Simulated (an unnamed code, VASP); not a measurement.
## MgCd2Te3 in VASP and in the unnamed code

```xyz
12
Lattice="4.6726 -0.0013 0.0003 -0.0015 8.0478 -0.0113 0.0005 -0.0158 11.3703" Properties=species:S:1:pos:R:3 pbc="T T T"
Mg    0.0036    2.6768    7.5949
Mg    2.3376    6.7008    7.5882
Cd   -0.0002   -0.0189   11.3450
Cd    2.3329    4.0050   11.3388
Cd    2.3379    1.3370    3.8047
Cd   -0.0056    5.3606    3.8000
Te    4.6754   -0.0119    8.4756
Te    2.3396    4.0132    8.4692
Te    0.0012    2.6748    4.7784
Te    2.3315    6.6986    4.7720
Te    2.3358    1.3356    0.9451
Te   -0.0035    5.3596    0.9399
```

Change from the starting cell: cell x2, atoms moved at random (sigma 0.1 Å) and cell strained at random (1.5 %), then relaxed without symmetry.

Alike in both runs: functional PBE; k mesh 4 × 2 × 2; occupations gaussian, width 0.1 eV; no spin polarisation.

The unnamed code relaxed the structure, and its values are those at the end. VASP's run is a single point on that final structure, the one shown.

|  | VASP | unnamed code |
| --- | --- | --- |
| version | VASP 6.6.1 | unnamed code |
| potentials or method | VASP PAW PBE potentials, release 64 (Mg, Cd, Te) | scalar-relativistic, plane waves, PAW |
| plane-wave cutoff (eV) | 520 | 420 |
| valence electrons in the cell | 88 | 196 |

```tsv
	VASP	unnamed code	unnamed code less VASP
gap on the k mesh at the Fermi level (eV)	0.98	0.98	+0.004
least direct gap on the mesh (eV)	0.98	0.98	+0.004
pressure (GPa)	0.1	0.0	-0.07
rms of the force components (eV/Å)	0.005	0.005	+0.0003
```

VASP's potentials hold 88 valence electrons a cell and the unnamed code's 196, so a difference there can come from the potentials and not from the codes.

Neither program's run includes spin-orbit coupling.

Cost of the runs:

|  | VASP | unnamed code |
| --- | --- | --- |
| wall time | not given | 6.6 min |
| run on | 1 core | 1 thread |
| processor | Intel Xeon 6975P-C (Granite Rapids) | Intel Xeon at 2.5 GHz (Skylake/Cascade Lake) |
| launch command | `mpirun -np 1 vasp_std > vasp.out` | `dft run input.yaml --threads 1 --pin off --max-ram 2560MiB --backend cpu --events-out ev --progress --plain --runs-dir out` |

Each time is that of a single run on a host shared with other jobs, which can slow it. The unnamed code's time covers its whole relaxation, of 5 steps. The unnamed code was a development build.
